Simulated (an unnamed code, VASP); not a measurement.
One calculation of Ni3H2, two programs

```
Ni H
1.0
     2.57540    0.00000    0.00000
    -1.28770    2.23036    0.00000
     0.00000    0.00000    6.37416
Ni H
3 2
Direct
  0.00000 0.00000 0.00000
  0.33333 0.66667 0.65945
  0.66667 0.33333 0.34055
  0.33333 0.66667 0.18035
  0.66667 0.33333 0.81965
```

Alike in both runs: functional PBE; k mesh 6 × 6 × 4; occupations gaussian, width 0.1 eV; no spin polarisation.

The unnamed code relaxed the structure, and its values are those at the end. VASP's run is a single point on that final structure, the one shown.

|  | VASP | unnamed code |
| --- | --- | --- |
| version | VASP 6.6.1 | unnamed code |
| potentials or method | VASP PAW PBE potentials, release 64 (Ni, H) | scalar-relativistic, plane waves, PAW |
| plane-wave cutoff (eV) | 520 | 420 |
| valence electrons in the cell | 32 | 56 |

```csv
,VASP,unnamed code,unnamed code less VASP
gap on the k mesh at the Fermi level (eV),none,none,-
pressure (GPa),0.3,0.2,-0.01
rms of the force components (eV/Å),0.005,0.004,-0.0010
```

A gap of «none» marks a metal or a gap that the smearing closes. With one functional, cell and mesh, what is left measures potentials, basis and numerics. VASP's potentials hold 32 valence electrons a cell and the unnamed code's 56, so a difference there can come from the potentials and not from the codes.

The k mesh is coarse, so the values compare programs but aren't converged.

How long it took:

- unnamed code: 56 s of wall time on 1 thread of an Intel Xeon Platinum 8259CL (Skylake/Cascade Lake), started by `dft run input.yaml --threads 1 --pin off --max-ram 2560MiB --backend cpu --events-out ev --progress --plain --runs-dir out`.

Each time is that of a single run on a shared host, so it is rough. The unnamed code's time covers its whole relaxation, of 14 steps. The unnamed code was a development build. These times show the scale of the cost.
